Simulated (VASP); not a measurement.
# Ca (Fm-3m) in VASP: single point with PBEsol

Aim: the single point of Ca with PBEsol.

All numbers are computed with VASP 6.6.1; they aren't measurements. Logs are shortened: lines on timing, memory, paths and dates and some standing lists are left out, and cuts for length are marked.

## Step 1: The cell of the first run

It takes space group Fm-3m (No. 225, cubic). Conventional cell: a = 5.456 Å, b = 5.456 Å, c = 5.456 Å, α = 90.00°, β = 90.00°, γ = 90.00°. Ca (site symmetry m-3m) has 12 Ca at 3.86 Å within 5.1 Å.

## Step 2: Single point, PBEsol

INCAR reads:

```
PREC = Accurate ; ENCUT = 500
EDIFF = 1E-6 ; ISMEAR = -1
SIGMA = 0.08 ; LREAL = False
LASPH = True ; NELM = 120
ALGO = Normal ; ISIF = 2
LWAVE = False ; LCHARG = True
GGA = PS ; LELF = True
LVHAR = True ; NBANDS = 11
GGA_COMPAT = False
```

KPOINTS reads:

```
regular mesh
0
Gamma
  12 12 12
```

POSCAR reads:

```
Ca
1.0
    2.7278273901      2.7278273901      0.0000000000
   -2.7278273901      2.7278273901      0.0000000000
    0.0000000000      2.7278273901      2.7278273901
Ca
1
Direct
    0.0000000000      0.0000000000      0.0000000000
```

Potentials or basis: VASP PAW PBE potentials, release 64 (Ca_sv).

Command:

```bash
> cat potpaw_PBE.64/Ca_sv/POTCAR > POTCAR
> mpirun -np 1 vasp_std > vasp.out
```

OUTCAR:

```text
PREC = Accurate
   ENCUT = 500
   EDIFF = 1E-6
   ISMEAR = -1
   LREAL = False
   LASPH = True
   NELM = 120
   ISIF = 2
   GGA = PS

 ion  position               nearest neighbor table
   1  0.000  0.000  0.000-

  LATTYP: Found a face centered cubic cell.
 ALAT       =     5.4556547802

  Lattice vectors:

 A1 = (   0.0000000000,   2.7278273901,   2.7278273901)
 A2 = (   2.7278273901,   0.0000000000,   2.7278273901)
 A3 = (   2.7278273901,   2.7278273901,   0.0000000000)

Analysis of symmetry for initial positions (statically):
=====================================================================
 Subroutine PRICEL returns:
 Original cell was already a primitive cell.

 Routine SETGRP: Setting up the symmetry group for a
 face centered cubic supercell.

 Subroutine GETGRP returns: Found 48 space group operations
 (whereof 48 operations were pure point group operations)
 out of a pool of 48 trial point group operations.

The static configuration has the point symmetry O_h .

Analysis of symmetry for dynamics (positions and initial velocities):
=====================================================================
 Subroutine PRICEL returns:
 Original cell was already a primitive cell.

 Routine SETGRP: Setting up the symmetry group for a
 face centered cubic supercell.

 Subroutine GETGRP returns: Found 48 space group operations
 (whereof 48 operations were pure point group operations)
 out of a pool of 48 trial point group operations.

The dynamic configuration has the point symmetry O_h .

 Subroutine INISYM returns: Found 48 space group operations
 (whereof 48 operations are pure point group operations),
 and found     1 'primitive' translations

----------------------------------------------------------------------------------------

                                     Primitive cell

  volume of cell :      40.5958

  direct lattice vectors                    reciprocal lattice vectors
     2.727827390  2.727827390  0.000000000     0.183296055  0.183296055 -0.183296055
    -2.727827390  2.727827390  0.000000000    -0.183296055  0.183296055 -0.183296055
     0.000000000  2.727827390  2.727827390     0.000000000  0.000000000  0.366592110

  length of vectors
     3.857730491  3.857730491  3.857730491     0.317478081  0.317478081  0.366592110

  position of ions in fractional coordinates (direct lattice)
     0.000000000  0.000000000  0.000000000

  ion indices of the primitive-cell ions
[... 79 lines left out ...]
   NFREE  =      0    steps in history (QN), initial steepest desc. (CG)
   ISIF   =      2    stress and relaxation
   ISYM   =      2    0-nonsym 1-usesym 2-fastsym
   POTIM  = 0.5000    time-step for ionic-motion
   TEBEG  =    0.0;   TEEND  =   0.0 temperature during run
   PSTRESS=    0.0 pullay stress
   NELECT =      10.0000    total number of electrons
   NUPDOWN=      -1.0000    fix difference up-down
   EMIN   =  10.00;   EMAX   =-10.00  energy-range for DOS
   EFERMI =   0.00;   METHOD = LEGACY
   ISMEAR =    -1;   SIGMA  =   0.08  broadening in eV -4-tet -1-fermi 0-gaus
   EFERMI_NEDOS =   21; number of points for ismear=-14 and -15
   IALGO  =     38    algorithm
   IMIX   =      4    mixing-type and parameters
     AMIX     =   0.40;   BMIX     =  1.00
     AMIX_MAG =   1.60;   BMIX_MAG =  1.00
  volume/ion in A,a.u.               =      40.60       273.95
  Fermi-wavevector in a.u.,A,eV,Ry     =   1.026238  1.939308 14.329162  1.053164
  Thomas-Fermi vector in A             =   2.160120
   LORBIT       =      0    0 simple, 1 ext, 2 COOP (PROOUT), +10 PAW based schemes
   GGA     = PS    functional components
   LHFCALC =     F    Hartree Fock is set to
   AEXX    =    0.0000 exact exchange contribution
   IVDW    =     0    specifies the selected vdW correction
   LEPSILON=     F    determine dielectric tensor
   LRPA    =     F    only Hartree local field effects (RPA)
 non-spin polarized calculation
  energy-cutoff  :      500.00
  volume of cell :       40.60
 maximum number of plane-waves:      1056
   NGX = 13   NGY = 13   NGZ = 13

 number of electron      10.0000000 magnetization

 number of electron       9.9999997 magnetization

 Free energy of the ion-electron system (eV)
  ---------------------------------------------------
  ext. energy  EPLUGINS =         0.00000000
  ---------------------------------------------------
  free energy    TOTEN  =        -2.14678704 eV

  energy without entropy =       -2.11923958  energy(sigma->0) =       -2.13301331

 E-fermi :   2.0436     XC(G=0):  -7.9338

 val. band max:        2.0070972804   @ k =   0.4167   0.2500   0.0000
 cond. band min:       2.0519742888   @ k =   0.5000   0.3333   0.1667
 fundamental gap:      0.0448770084
 Fermi energy:         2.0435874575

 k-point     1 :       0.0000    0.0000    0.0000
  band No.  band energies     occupation
      1     -39.7028      2.00000
      2     -20.6895      2.00000
      3     -20.6895      2.00000
      4     -20.6895      2.00000
      5      -2.0589      2.00000
      6       4.4237      0.00000
      7       4.4237      0.00000
      8       4.4237      0.00000
      9       5.5541      0.00000
     10       5.5541      0.00000
     11      11.3405      0.00000
[... 309 lines left out ...]
 k-point    24 :      -0.4167    0.1667    0.0000
  band No.  band energies     occupation
      1     -39.6868      2.00000
      2     -20.8182      2.00000
      3     -20.7271      2.00000
      4     -20.7210      2.00000
      5       0.3445      2.00000
      6       2.7529      0.00028
      7       3.9413      0.00000
      8       4.7221      0.00000
      9       5.8564      0.00000
     10       6.2450      0.00000
     11       8.1863      0.00000

 [... further k-points ...]

------------------------ aborting loop because EDIFF is reached ----------------------------------------

  FORCE on cell =-STRESS in cart. coord.  units (eV):
  Direction    XX          YY          ZZ          XY          YZ          ZX
  --------------------------------------------------------------------------------------
  -------------------------------------------------------------------------------------
  Total       -0.0019714     -0.0019714     -0.0019714      0.0000000     -0.0000000      0.0000000
  in kB       -0.0778039     -0.0778039     -0.0778039      0.0000000     -0.0000000      0.0000000
  external PRESSURE =      -0.0778039 kB  Pullay stress =       0.0000000 kB

 VOLUME and BASIS-vectors are now :
 -----------------------------------------------------------------------------
  energy-cutoff  :      500.00
  volume of cell :       40.60
      direct lattice vectors                 reciprocal lattice vectors
     2.727827390  2.727827390  0.000000000     0.183296055  0.183296055 -0.183296055
    -2.727827390  2.727827390  0.000000000    -0.183296055  0.183296055 -0.183296055
     0.000000000  2.727827390  2.727827390     0.000000000  0.000000000  0.366592110

 POSITION                                       TOTAL-FORCE (eV/Angst)
 -----------------------------------------------------------------------------------
      0.00000      0.00000      0.00000         0.000000     -0.000000      0.000000
 -----------------------------------------------------------------------------------
    total drift:                               -0.000000     -0.000000      0.000000

  FREE ENERGIE OF THE ION-ELECTRON SYSTEM (eV)
  ---------------------------------------------------
  free  energy   TOTEN  =        -2.1467870396 eV

  energy  without entropy=       -2.1192395825  energy(sigma->0) =       -2.13301331
```

OSZICAR:

```text
N       E                     dE             d eps       ncg     rms          rms(c)
DAV:   1     0.675647607990E+02    0.67565E+02   -0.48783E+03  1584   0.801E+02
DAV:   2    -0.714304523343E+00   -0.68279E+02   -0.67632E+02  1737   0.210E+02
DAV:   3    -0.210338111042E+01   -0.13891E+01   -0.13752E+01  2304   0.301E+01
DAV:   4    -0.215666022994E+01   -0.53279E-01   -0.53106E-01  2091   0.480E+00
DAV:   5    -0.215799062558E+01   -0.13304E-02   -0.13299E-02  2247   0.611E-01    0.226E+00
DAV:   6    -0.215050929235E+01    0.74813E-02   -0.80481E-03  1959   0.104E+00    0.135E+00
DAV:   7    -0.214694459154E+01    0.35647E-02   -0.13977E-02  1746   0.143E+00    0.895E-02
DAV:   8    -0.214678185449E+01    0.16274E-03   -0.10759E-03  1913   0.285E-01    0.189E-02
DAV:   9    -0.214678694970E+01   -0.50952E-05   -0.63782E-05  2050   0.698E-02    0.577E-03
DAV:  10    -0.214678703957E+01   -0.89864E-07   -0.55691E-06  2374   0.195E-02
   1 F= -.21467870E+01 E0= -.21330133E+01  d E =-.275475E-01
```

Wall time 21 s (1 thread of Intel Xeon (Emerald Rapids), shared host); peak memory 0.17 GiB.

Results:

| Quantity | Value |
| --- | --- |
| Free energy | -2.1468 eV |
| Pressure | 0.0 GPa |
| Band gap on the k mesh | zero (bands 5 and 6 overlap by 0.30 eV) |

Caveat: the PAW data sets were made with another functional, which shifts forces and pressure a little.

The gap in the log of VASP goes by the Fermi energy; the results here count the filled bands.